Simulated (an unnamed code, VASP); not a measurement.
**Two plane-wave programs on Yb**

```
Yb
1.0
     0.00000    2.60077    2.60077
     2.60077    0.00000    2.60077
     2.60077    2.60077    0.00000
Yb
1
Direct
  0.00000 0.00000 0.00000
```

Alike in both runs: functional r2SCAN; k mesh 10 × 10 × 10; occupations fermi-dirac, width 0.05 eV; collinear spin.

The unnamed code relaxed the structure, and its values are those at the end. VASP's run is a single point on that final structure, the one shown.

|  | VASP | unnamed code |
| --- | --- | --- |
| version | VASP 6.6.1 | unnamed code |
| potentials or method | VASP PAW PBE potentials, release 64 (Yb) | plane waves (500 eV) with PAW, scalar-relativistic |
| plane-wave cutoff (eV) | 520 | 500 |
| valence electrons in the cell | 24 | 24 |

The unnamed code gave:

* pressure (GPa): 0.0
* net moment per atom (μB): 0.00

**Question.** Estimate VASP's values.

**Answer.** Pressure (GPa): 1.4; net moment per atom (μB): 0.00.

VASP's potentials were made for PBE, not for r2SCAN. The unnamed code's warnings: given moment on shells, seeded moment not kept.

Neither program's run includes spin-orbit coupling.
